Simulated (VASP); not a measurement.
A run of VASP 6.6.1 is set up as follows.

INCAR

```
SYSTEM = SiHC
ALGO = Normal
EDIFF = 1E-6
ENCUT = 520
GGA = PE
ISIF = 2
ISMEAR = 0
LASPH = .TRUE.
LCHARG = .FALSE.
LREAL = .FALSE.
LWAVE = .FALSE.
NBANDS = 18
NELM = 100
PREC = Accurate
SIGMA = 0.2
```

File KPOINTS:

```
k-points
0
G
  8 6 4
  0 0 0
```

The input POSCAR:

```
SiHC
1.0
    0.1849584233      0.1150745489     -5.2977492842
    1.5516855907     -2.6865465862     -0.0074913603
   -4.5988659702     -2.6573070572      0.4094871003
Si H C
2 2 2
Direct
    0.5563011606      0.4998930111      0.8925245100
    0.4715233882      1.0000508510      0.3848801737
    0.2145284685      1.0005145172      0.7375020296
   -0.1643672770      0.4993937294     -0.1349336661
    0.4212980687      1.0001465855      0.7246101728
    0.5007161910      0.5000013057      0.2287501133
```

Potentials or basis: VASP PAW PBE potentials, release 64 (Si, H, C).

Launch:

```bash
$ cat potpaw_PBE.64/Si/POTCAR potpaw_PBE.64/H/POTCAR potpaw_PBE.64/C/POTCAR > POTCAR
$ mpirun -np 1 vasp_std > vasp.out
```

Task: Predict the band gap on the k mesh.

Result: 1.58 eV (least direct gap 1.91 eV).

Task: Predict the pressure.

Result: 0.0 GPa.

Stress tensor (GPa, compression positive):
```
-0.10 -0.01  0.04
-0.01 -0.08  0.02
 0.04  0.02  0.04
```

A k mesh can miss the band edges.

Run time: the PBE single point behind this (6 atoms in its input) took 84 s (wall time) on one MPI rank of AMD EPYC 9R45 (Zen 5). The host was shared with other jobs.
